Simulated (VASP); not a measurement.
## GaSb: relaxation of cell and atoms with PBE+D4

GaSb:

```xyz
2
Lattice="0.0000 3.0600 3.0600 3.0600 0.0000 3.0600 3.0600 3.0600 0.0000" Properties=species:S:1:pos:R:3 pbc="T T T"
Ga    0.0000    0.0000    0.0000
Sb    1.5300    1.5300    1.5300
```

| Item | Value |
| --- | --- |
| Program | VASP 6.6.1 |
| Task | relaxation of cell and atoms |
| Functional | PBE |
| Dispersion | D4 |
| Potentials or basis | VASP PAW PBE potentials, release 64 (Ga_d, Sb) |
| Cutoff | 500 eV |
| k mesh | 12 × 12 × 12 |
| Occupations | gaussian, width 0.1 eV |
| Spin | no spin polarisation |
| Dipole correction | no |
| Further INCAR settings | ALGO = Normal; EDIFF = 1e-07; IBRION = 2; EDIFFG = -0.002; NSW = 100; ISIF = 3 |

The relaxed volume is 28.57 Å³/atom, the relaxed cell is a = 4.323 Å, b = 4.323 Å, c = 4.323 Å, α = 60.00°, β = 60.00°, γ = 60.00° and the space group after relaxing (to 0.1 Å) is F-43m (No. 216). The energy gained by relaxing is 0.0 meV/atom, the ionic steps are 3 and the pressure after relaxing is 0.0 GPa. The band gap on the k mesh is 0.05 eV and the dispersion energy per atom is -0.424 eV.

Final structure:
```cif
data_structure
_symmetry_space_group_name_H-M 'P 1'
_symmetry_Int_Tables_number 1
_cell_length_a 4.3234
_cell_length_b 4.3234
_cell_length_c 4.3234
_cell_angle_alpha 60.000
_cell_angle_beta 60.000
_cell_angle_gamma 60.000
_cell_volume 57.14
loop_
_atom_site_label
_atom_site_type_symbol
_atom_site_fract_x
_atom_site_fract_y
_atom_site_fract_z
_atom_site_occupancy
Ga1 Ga 0.00000 0.00000 0.00000 1
Sb1 Sb 0.25000 0.25000 0.25000 1
```

Levels at points of the mesh, in eV from the valence-band top:
| k point | band 5 | band 6 | band 7 | band 8 | band 9 | band 10 | band 11 | band 12 | band 13 |
| --- | --- | --- | --- | --- | --- | --- | --- | --- | --- |
| (0.00, 0.00, 0.00) | -14.99 | -11.49 | 0.00 | 0.00 | 0.00 | 0.05 | 2.78 | 2.78 | 2.78 |
| (0.50, 0.00, 0.00) | -14.99 | -9.86 | -6.37 | -1.16 | -1.16 | 0.41 | 3.75 | 3.75 | 6.47 |
| (0.50, 0.50, 0.00) | -14.98 | -9.03 | -6.82 | -2.58 | -2.58 | 0.90 | 1.25 | 8.70 | 8.70 |

It used 61 s of CPU time on 1 thread of Intel(R) Xeon(R) Processor (Emerald Rapids), on a shared host.

Caveat: the smearing spreads over this small gap; semilocal functionals underestimate gaps, and a narrow one can read as zero; spin-orbit coupling is left out, which moves the levels of the heavy elements. A k mesh can miss the band edges.
